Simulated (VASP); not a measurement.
**O2: single point with PBEsol**

O2, in a box:

```xyz
2
Lattice="9.0000 0.0000 0.0000 0.0000 9.5000 0.0000 0.0000 0.0000 10.0000" Properties=species:S:1:pos:R:3 pbc="T T T"
O     4.5000    4.7500    4.3950
O     4.5000    4.7500    5.6050
```

```
Program                : VASP 6.6.1
Task                   : single point
Functional             : PBEsol
Potentials or basis    : VASP PAW PBE potentials, release 64 (O)
Cutoff                 : 520 eV
k mesh                 : 1 × 1 × 1
Occupations            : gaussian, width 0.02 eV
Spin                   : collinear spin, ferromagnetic start
Starting moments       : [1.0, 1.0] μB
Dipole correction      : no
Further INCAR settings : ALGO = Normal; EDIFF = 1e-06; NBANDS = 17; NELMDL = -8
```

The largest force is 1.377 eV/Å and the gap between the frontier levels is 2.26 eV. The net moment is 2.00 μB per cell, the site moments are O +0.81 μB and the valence electrons inside the program's atomic spheres are O 4.92.

Forces in eV/Å, atoms in the order of the input:
```
O    0.000  0.000 -1.377
O    0.000  0.000  1.377
```

Levels at points of the mesh, in eV from the valence-band top:
Spin up:
| k point | band 5 | band 6 | band 7 | band 8 | band 9 | band 10 |
| --- | --- | --- | --- | --- | --- | --- |
| (0.00, 0.00, 0.00) | -6.74 | 0.00 | 0.00 | 6.36 | 7.58 | 7.91 |
Spin down:
```tsv
k point	band 3	band 4	band 5	band 6	band 7	band 8
(0.00, 0.00, 0.00)	-5.71	-4.91	-4.91	2.26	2.26	6.47
```

It took 2 min on 1 thread of Intel Xeon 8481C (shared host), peak memory 1 GiB.

Caveat: the standard files for N, O and F lose accuracy on very short bonds; the PAW data sets were made with another functional, which shifts forces and pressure a little.
